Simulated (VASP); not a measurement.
Write the native input for VASP 6.6.1 that does the following.

```yaml
Task: single point
Functional: r2SCAN
Potentials_or_basis: VASP PAW PBE potentials, release 64 (Ca_sv, F)
Cutoff: 660 eV
k_mesh: 8 × 8 × 8
Occupations: gaussian, width 0.01 eV
Spin: no spin polarisation
Dipole_correction: no
Further_INCAR_settings: ALGO = Normal; EDIFF = 1e-06; NBANDS = 19
```

Crystal: CaF2.

```
CELL_PARAMETERS angstrom
3.74957 0.00000 0.00000
0.00000 3.74957 0.00000
0.00000 0.00000 3.02289
ATOMIC_POSITIONS crystal
Ca 0.00000 0.00000 0.50000
F 0.50000 0.00000 0.00000
F 0.00000 0.50000 0.00000
```

The input as run:

POSCAR

```
CaF2
1.0
    3.7495730000      0.0000000000      0.0000000000
    0.0000000000      3.7495730000      0.0000000000
    0.0000000000      0.0000000000      3.0228940000
Ca F
1 2
Direct
    0.0000000000      0.0000000000      0.5000000000
    0.5000000000      0.0000000000      0.0000000000
    0.0000000000      0.5000000000      0.0000000000
```

INCAR.step1

```
SYSTEM = CaF2
PREC = Accurate ; ENCUT = 660
ISMEAR = 0 ; SIGMA = 0.01
LREAL = .False. ; LASPH = .True.
NELM = 120 ; NBANDS = 19
GGA = PE ; ALGO = Normal
EDIFF = 1E-5 ; LWAVE = .True.
LCHARG = .False. ; GGA_COMPAT = .False.
```

INCAR.step2

```
SYSTEM = CaF2
PREC = Accurate ; ENCUT = 660
EDIFF = 1E-6 ; ISMEAR = 0
SIGMA = 0.01 ; LREAL = .False.
LASPH = .True. ; NELM = 120
ALGO = Normal ; ISIF = 2
LWAVE = .False. ; LCHARG = .False.
METAGGA = R2SCAN ; LMIXTAU = .True.
NBANDS = 19 ; ISTART = 1
GGA_COMPAT = .False.
```

KPOINTS

```
regular mesh
0
Gamma
  8 8 8
  0 0 0
```

Potentials or basis: VASP PAW PBE potentials, release 64 (Ca_sv, F).

The run is started by

```sh
$ cat potpaw_PBE.64/Ca_sv/POTCAR potpaw_PBE.64/F/POTCAR > POTCAR
$ cp INCAR.step1 INCAR
$ mpirun -np 1 vasp_std > vasp.out
$ cp INCAR.step2 INCAR
$ mpirun -np 1 vasp_std > vasp.out
```

It gave:

| Quantity | Value |
| --- | --- |
| Pressure | -3.1 GPa |
| Band gap on the k mesh | 5.81 eV (least direct gap 6.40 eV) |

Caveat: the cell stands under tension; the PAW data sets were made with another functional, which shifts forces and pressure a little.

Wall time 4.4 min on 1 thread of Intel Xeon 8259CL, with other jobs on the host, peak memory 0.23 GiB.
